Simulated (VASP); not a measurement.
# SnSe (Pnma) in VASP: notebook

SnSe is run at these levels: PBE+D3(BJ); tasks: single point, relaxation of shape and atoms at fixed volume.

Program: VASP 6.6.1. These are calculated values, not measurements. Logs are shortened: lines on timing, memory, paths and dates and some standing lists are left out, and cuts for length are marked.

### Step 1. The cell of the first run

It takes space group Pnma (No. 62, orthorhombic). Conventional cell: a = 11.485 Å, b = 4.168 Å, c = 4.386 Å, α = 90.00°, β = 90.00°, γ = 90.00°. Sn (site symmetry m) has 6 Se at 2.77 to 3.43 Å and 2 Sn at 3.52 Å within 3.6 Å. Within 3.6 Å of Se (site symmetry m) lie 6 Sn at 2.77 to 3.43 Å.

### Step 2. Single point, PBE+D3(BJ)

File INCAR:

```
PREC     = Accurate       # precision mode
ENCUT    = 520            # plane-wave cutoff, eV
EDIFF    = 1E-6           # SCF threshold, eV
ISMEAR   = 0              # smearing method
SIGMA    = 0.01           # smearing width, eV
LREAL    = F              # projectors in reciprocal space
LASPH    = T              # aspherical terms in the spheres
NELM     = 100            # most SCF steps
ALGO     = Normal         # electronic algorithm
ISIF     = 2              # what is computed and relaxed
LWAVE    = F              # write WAVECAR
LCHARG   = F              # write CHGCAR
GGA      = PE             # functional
IVDW     = 12             # dispersion correction
NBANDS   = 50             # bands
```

File KPOINTS:

```
regular mesh
0
Gamma
  4 8 8
```

File POSCAR:

```
SnSe
1.0
   11.4854161118      0.0000000000      0.0000000000
    0.0000000000      4.1684100743      0.0000000000
    0.0000000000      0.0000000000      4.3857494524
Sn Se
4 4
Direct
    0.1177610620      0.2500000000      0.0953183979
    0.3822389380      0.7500000000      0.5953183979
    0.6177610620      0.2500000000      0.4046816021
    0.8822389380      0.7500000000      0.9046816021
    0.3570353461      0.2500000000      0.0228063115
    0.1429646539      0.7500000000      0.5228063115
    0.8570353461      0.2500000000      0.4771936885
    0.6429646539      0.7500000000      0.9771936885
```

Potentials or basis: VASP PAW PBE potentials, release 64 (Sn_d, Se).

On the command line:

```console
$ cat potpaw_PBE.64/Sn_d/POTCAR potpaw_PBE.64/Se/POTCAR > POTCAR
$ mpirun -np 1 vasp_std > vasp.out
```

OUTCAR:

```text
PREC = Accurate
   ENCUT = 520
   EDIFF = 1E-6
   ISMEAR = 0
   LREAL = F
   LASPH = T
   NELM = 100
   ISIF = 2
   GGA = PE
   IVDW = 12
 IVDW          = 12

 ion  position               nearest neighbor table
   1  0.118  0.250  0.095-   5 2.77   6 2.82   6 2.82   4 3.52   4 3.52
   2  0.382  0.750  0.595-   6 2.77   5 2.82   5 2.82   3 3.52   3 3.52
   3  0.618  0.250  0.405-   7 2.77   8 2.82   8 2.82   2 3.52   2 3.52
   4  0.882  0.750  0.905-   8 2.77   7 2.82   7 2.82   1 3.52   1 3.52
   5  0.357  0.250  0.023-   1 2.77   2 2.82   2 2.82
   6  0.143  0.750  0.523-   2 2.77   1 2.82   1 2.82
   7  0.857  0.250  0.477-   3 2.77   4 2.82   4 2.82
   8  0.643  0.750  0.977-   4 2.77   3 2.82   3 2.82

  LATTYP: Found a simple orthorhombic cell.
 ALAT       =     4.1684100743
 B/A-ratio  =     1.0521396346
 C/A-ratio  =     2.7553469805

  Lattice vectors:

 A1 = (   0.0000000000,   4.1684100743,   0.0000000000)
 A2 = (   0.0000000000,   0.0000000000,   4.3857494524)
 A3 = (  11.4854161118,   0.0000000000,   0.0000000000)

Analysis of symmetry for initial positions (statically):
=====================================================================
 Subroutine PRICEL returns:
 Original cell was already a primitive cell.

 Routine SETGRP: Setting up the symmetry group for a
 simple orthorhombic supercell.

 Subroutine GETGRP returns: Found  8 space group operations
 (whereof  2 operations were pure point group operations)
 out of a pool of  8 trial point group operations.

The static configuration has the point symmetry S_2 .
 The point group associated with its full space group is D_2h.

Analysis of symmetry for dynamics (positions and initial velocities):
=====================================================================
 Subroutine PRICEL returns:
 Original cell was already a primitive cell.

 Routine SETGRP: Setting up the symmetry group for a
 simple orthorhombic supercell.

 Subroutine GETGRP returns: Found  8 space group operations
 (whereof  2 operations were pure point group operations)
 out of a pool of  8 trial point group operations.

The dynamic configuration has the point symmetry S_2 .
 The point group associated with its full space group is D_2h.

 Subroutine INISYM returns: Found  8 space group operations
 (whereof  2 operations are pure point group operations),
 and found     1 'primitive' translations

----------------------------------------------------------------------------------------

                                     Primitive cell

  volume of cell :     209.9718

  direct lattice vectors                    reciprocal lattice vectors
    11.485416112  0.000000000  0.000000000     0.087066937  0.000000000  0.000000000
     0.000000000  4.168410074  0.000000000     0.000000000  0.239899622  0.000000000
     0.000000000  0.000000000  4.385749452     0.000000000  0.000000000  0.228011201

  length of vectors
    11.485416112  4.168410074  4.385749452     0.087066937  0.239899622  0.228011201

  position of ions in fractional coordinates (direct lattice)
     0.117761062  0.250000000  0.095318398
     0.382238938  0.750000000  0.595318398
     0.617761062  0.250000000  0.404681602
     0.882238938  0.750000000  0.904681602
     0.357035346  0.250000000  0.022806311
     0.142964654  0.750000000  0.522806311
     0.857035346  0.250000000  0.477193689
     0.642964654  0.750000000  0.977193689

  ion indices of the primitive-cell ions
   primitive index   ion index
                 1           1
                 2           2
                 3           3
                 4           4
                 5           5
                 6           6
                 7           7
                 8           8

----------------------------------------------------------------------------------------

 KPOINTS: regular mesh

Automatic generation of k-mesh.
 Grid dimensions read from file:
 generate k-points for:    4    8    8

 Generating k-lattice:

  Cartesian coordinates                     Fractional coordinates (reciprocal lattice)
     0.021766734  0.000000000  0.000000000     0.250000000  0.000000000  0.000000000
     0.000000000  0.029987453  0.000000000     0.000000000  0.125000000  0.000000000
     0.000000000  0.000000000  0.028501400     0.000000000  0.000000000  0.125000000

  Length of vectors
     0.021766734  0.029987453  0.028501400

  Shift w.r.t. Gamma in fractional coordinates (k-lattice)
     0.000000000  0.000000000  0.000000000

 Subroutine IBZKPT returns following result:
 ===========================================

 Found     75 irreducible k-points:

 Following reciprocal coordinates:
            Coordinates               Weight
  0.000000  0.000000  0.000000      1.000000
  0.250000  0.000000  0.000000      2.000000
  0.500000  0.000000  0.000000      1.000000
  0.000000  0.125000  0.000000      2.000000
  0.250000  0.125000  0.000000      4.000000
  0.500000  0.125000  0.000000      2.000000
[... 16 lines left out ...]
  0.250000  0.250000  0.125000      8.000000
  0.500000  0.250000  0.125000      4.000000
 [... further k-points ...]
   k-points           NKPTS =     75   k-points in BZ     NKDIM =     75   number of bands    NBANDS=     50
   number of dos      NEDOS =    301   number of ions     NIONS =      8
   total plane-waves  NPLWV = 103680
   dimension x,y,z NGX =    90 NGY =   32 NGZ =   36
   dimension x,y,z NGXF=   180 NGYF=   64 NGZF=   72
   ions per type =               4   4
   NGX,Y,Z   is equivalent  to a cutoff of  13.03, 12.76, 13.65 a.u.
   NGXF,Y,Z  is equivalent  to a cutoff of  26.05, 25.52, 27.29 a.u.
 SYSTEM =  unknown system
   PREC   = accura    normal or accurate (medium, high low for compatibility)
   ISTART =      0    job   : 0-new  1-cont  2-samecut
   ICHARG =      2    charge: 1-file 2-atom 10-const
   ISPIN  =      1    spin polarized calculation?
   LNONCOLLINEAR =      F non collinear calculations
   LSORBIT =      F    spin-orbit coupling
   LASPH  =      T    aspherical Exc in radial PAW
   ENCUT  =  520.0 eV  38.22 Ry    6.18 a.u.  21.36  7.75  8.15*2*pi/ulx,y,z
   NELM   =    100;   NELMIN=  2; NELMDL= -5     # of ELM steps
   EDIFF  = 0.1E-05   stopping-criterion for ELM
   LREAL  =      F    real-space projection
   EDIFFG = 0.1E-04   stopping-criterion for IOM
   NSW    =      0    number of steps for IOM
   IBRION =     -1    ionic relax: 0-MD 1-quasi-New 2-CG
   NFREE  =      0    steps in history (QN), initial steepest desc. (CG)
   ISIF   =      2    stress and relaxation
   ISYM   =      2    0-nonsym 1-usesym 2-fastsym
   POTIM  = 0.5000    time-step for ionic-motion
   TEBEG  =    0.0;   TEEND  =   0.0 temperature during run
   PSTRESS=    0.0 pullay stress
   NELECT =      80.0000    total number of electrons
   NUPDOWN=      -1.0000    fix difference up-down
   EMIN   =  10.00;   EMAX   =-10.00  energy-range for DOS
   EFERMI =   0.00;   METHOD = LEGACY
   ISMEAR =     0;   SIGMA  =   0.01  broadening in eV -4-tet -1-fermi 0-gaus
   EFERMI_NEDOS =   21; number of points for ismear=-14 and -15
   IALGO  =     38    algorithm
   IMIX   =      4    mixing-type and parameters
     AMIX     =   0.40;   BMIX     =  1.00
     AMIX_MAG =   1.60;   BMIX_MAG =  1.00
  volume/ion in A,a.u.               =      26.25       177.12
  Fermi-wavevector in a.u.,A,eV,Ry     =   1.186819  2.242763 19.164342  1.408539
  Thomas-Fermi vector in A             =   2.322984
   LORBIT       =      0    0 simple, 1 ext, 2 COOP (PROOUT), +10 PAW based schemes
   GGA     = PE    functional components
   LHFCALC =     F    Hartree Fock is set to
   AEXX    =    0.0000 exact exchange contribution
   IVDW    =    12    specifies the selected vdW correction
   LEPSILON=     F    determine dielectric tensor
   LRPA    =     F    only Hartree local field effects (RPA)
 non-spin polarized calculation
 Gauss-broadening in eV      SIGMA  =   0.01
  energy-cutoff  :      520.00
  volume of cell :      209.97
 maximum number of plane-waves:      5692
 NGX is ok and might be reduce to    90

 number of electron      79.9999978 magnetization

 Free energy of the ion-electron system (eV)
  ---------------------------------------------------
  ext. energy  EPLUGINS =         0.00000000
  ---------------------------------------------------
  free energy    TOTEN  =       -32.78339294 eV

  energy without entropy =      -32.78339294  energy(sigma->0) =      -32.78339294

 E-fermi :   5.7263     XC(G=0):  -9.7929

 val. band max:        5.6495096163   @ k =   0.0000   0.0000   0.3750
 cond. band min:       6.2072424981   @ k =   0.0000   0.0000   0.0000
 fundamental gap:      0.5577328818
 Fermi energy:         5.7263309829

 k-point     1 :       0.0000    0.0000    0.0000
  band No.  band energies     occupation
      1     -15.7368      2.00000
      2     -15.7251      2.00000
      3     -15.7225      2.00000
      4     -15.7200      2.00000
      5     -15.7182      2.00000
      6     -15.7148      2.00000
[... 42 lines left out ...]
     49      10.2747      0.00000
     50      10.4193      0.00000

 k-point     2 :       0.2500    0.0000    0.0000
  band No.  band energies     occupation
      1     -15.7353      2.00000
      2     -15.7263      2.00000
      3     -15.7234      2.00000
      4     -15.7207      2.00000
      5     -15.7179      2.00000
      6     -15.7156      2.00000
[... 42 lines left out ...]
     49      10.4532      0.00000
     50      10.5793      0.00000

 k-point     3 :       0.5000    0.0000    0.0000
  band No.  band energies     occupation
      1     -15.7311      2.00000
      2     -15.7311      2.00000
      3     -15.7223      2.00000
      4     -15.7223      2.00000
      5     -15.7170      2.00000
      6     -15.7170      2.00000
[... 1102 lines left out ...]
     49       9.8678      0.00000
     50      10.3217      0.00000

 k-point    24 :       0.5000    0.2500    0.1250
  band No.  band energies     occupation
      1     -15.7260      2.00000
      2     -15.7260      2.00000
      3     -15.7200      2.00000
      4     -15.7200      2.00000
      5     -15.7162      2.00000
      6     -15.7162      2.00000
[... 42 lines left out ...]
     49       9.8093      0.00000
     50       9.8093      0.00000

 [... further k-points ...]

------------------------ aborting loop because EDIFF is reached ----------------------------------------

 Edisp (eV)   -2.94783

 E8    (eV) :    -1.3298

  FORCE on cell =-STRESS in cart. coord.  units (eV):
  Direction    XX          YY          ZZ          XY          YZ          ZX
  --------------------------------------------------------------------------------------
  -------------------------------------------------------------------------------------
  Total       0.04418     0.02654     0.02070     0.00000    -0.00000     0.00000
  in kB       0.33713     0.20249     0.15794     0.00000    -0.00000     0.00000
  external pressure =        0.23 kB  Pullay stress =        0.00 kB

 VOLUME and BASIS-vectors are now :
 -----------------------------------------------------------------------------
  energy-cutoff  :      520.00
  volume of cell :      209.97
      direct lattice vectors                 reciprocal lattice vectors
    11.485416112  0.000000000  0.000000000     0.087066937  0.000000000  0.000000000
     0.000000000  4.168410074  0.000000000     0.000000000  0.239899622  0.000000000
     0.000000000  0.000000000  4.385749452     0.000000000  0.000000000  0.228011201

 POSITION                                       TOTAL-FORCE (eV/Angst)
 -----------------------------------------------------------------------------------
      1.35253      1.04210      0.41804        -0.012701     -0.000000     -0.009882
      4.39017      3.12631      2.61092         0.012701      0.000000     -0.009882
      7.09524      1.04210      1.77483        -0.012701      0.000000      0.009882
     10.13288      3.12631      3.96771         0.012701     -0.000000      0.009882
      4.10070      1.04210      0.10002         0.007863      0.000000      0.009313
      1.64201      3.12631      2.29290        -0.007863      0.000000      0.009313
      9.84341      1.04210      2.09285         0.007863      0.000000     -0.009313
      7.38472      3.12631      4.28573        -0.007863      0.000000     -0.009313
 -----------------------------------------------------------------------------------
    total drift:                                0.000000      0.000000      0.000000

  FREE ENERGIE OF THE ION-ELECTRON SYSTEM (eV)
  ---------------------------------------------------
  free  energy   TOTEN  =       -35.7312259266 eV

  energy  without entropy=      -35.7312259266  energy(sigma->0) =      -35.73122593
```

Run time: 6.5 min. Hardware: 1 thread of Intel Xeon 6975P-C (Granite Rapids), shared host; peak memory 0.73 GiB.

Results:

| Item | Value |
| --- | --- |
| Free energy | -35.7312 eV |
| Pressure | 0.0 GPa |
| Largest force | 0.016 eV/Å |
| Band gap on the k mesh | 0.56 eV (least direct gap 0.83 eV) |
| Dispersion energy per atom | -0.368 eV |

Forces in eV/Å, atoms in the order of the input:
```
Sn  -0.013  0.000 -0.010
Sn   0.013  0.000 -0.010
Sn  -0.013  0.000  0.010
Sn   0.013  0.000  0.010
Se   0.008  0.000  0.009
Se  -0.008  0.000  0.009
Se   0.008  0.000 -0.009
Se  -0.008  0.000 -0.009
```

Levels at points of the mesh, in eV from the valence-band top:
```
           k point  band 36  band 37  band 38  band 39  band 40  band 41  band 42  band 43  band 44  band 45
(0.00, 0.00, 0.00)    -1.88    -1.62    -1.30    -0.72    -0.58     0.56     2.95     3.13     3.14     3.34
(0.50, 0.00, 0.00)    -2.18    -1.92    -1.92    -0.59    -0.59     2.56     2.56     2.77     2.77     3.78
(0.00, 0.50, 0.00)    -1.67    -1.00    -1.00    -0.67    -0.67     0.94     0.94     1.38     1.38     1.66
(0.50, 0.50, 0.00)    -2.08    -0.93    -0.93    -0.93    -0.93     1.41     1.41     1.41     1.41     2.08
(0.00, 0.00, 0.50)    -1.42    -0.78    -0.78    -0.25    -0.25     1.22     1.22     1.46     1.46     1.61
(0.50, 0.00, 0.50)    -1.74    -0.46    -0.46    -0.22    -0.22     1.15     1.15     1.52     1.52     1.63
(0.00, 0.50, 0.50)    -3.25    -2.36    -2.36    -1.52    -1.52     2.60     2.60     3.02     3.02     4.64
(0.50, 0.50, 0.50)    -3.86    -1.60    -1.60    -1.60    -1.60     2.40     2.40     2.40     2.40     4.87
```

Caveat: semilocal functionals underestimate gaps, and a narrow one can read as zero; spin-orbit coupling is left out, which moves the levels of the heavy elements.

(Part 1 of 2 ends here.)

The gap in the log of VASP goes by the Fermi energy; the results here count the filled bands.